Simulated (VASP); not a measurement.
Here is a VASP 6.6.1 calculation.

INCAR

```
SYSTEM = ZnS
PREC = Accurate
ENCUT = 500
EDIFF = 1E-6
ISMEAR = 0
SIGMA = 0.02
LREAL = .False.
LASPH = .True.
NELM = 120
ALGO = Normal
ISIF = 2
LWAVE = .False.
LCHARG = .True.
GGA = PE
LELF = .True.
LVHAR = .True.
NBANDS = 26
GGA_COMPAT = .False.
```

Contents of KPOINTS:

```
Automatic mesh
0
Gamma
  9 9 4
  0 0 0
```

POSCAR

```
ZnS
1.0
    3.8451345627      0.0000000000      0.0000000000
   -1.9225672814      3.3299842123      0.0000000000
    0.0000000000      0.0000000000      6.3057239610
Zn S
2 2
Direct
    0.3333333333      0.6666666667      0.0002431805
    0.6666666667      0.3333333333      0.5002431805
    0.3333333333      0.6666666667      0.3747568195
    0.6666666667      0.3333333333      0.8747568195
```

Potentials or basis: VASP PAW PBE potentials, release 64 (Zn, S).

Run with:

```sh
$ cat potpaw_PBE.64/Zn/POTCAR potpaw_PBE.64/S/POTCAR > POTCAR
$ mpirun -np 1 vasp_std > vasp.out
```

Q: Predict the band gap on the k mesh.

A: 2.08 eV.

Q: Predict the pressure.

A: 0.1 GPa.

A run of the PBE single point behind this (4 atoms in its input) took 44 s of wall time on one MPI rank of Intel Xeon 8481C. The host was shared with other jobs, which can slow a run.
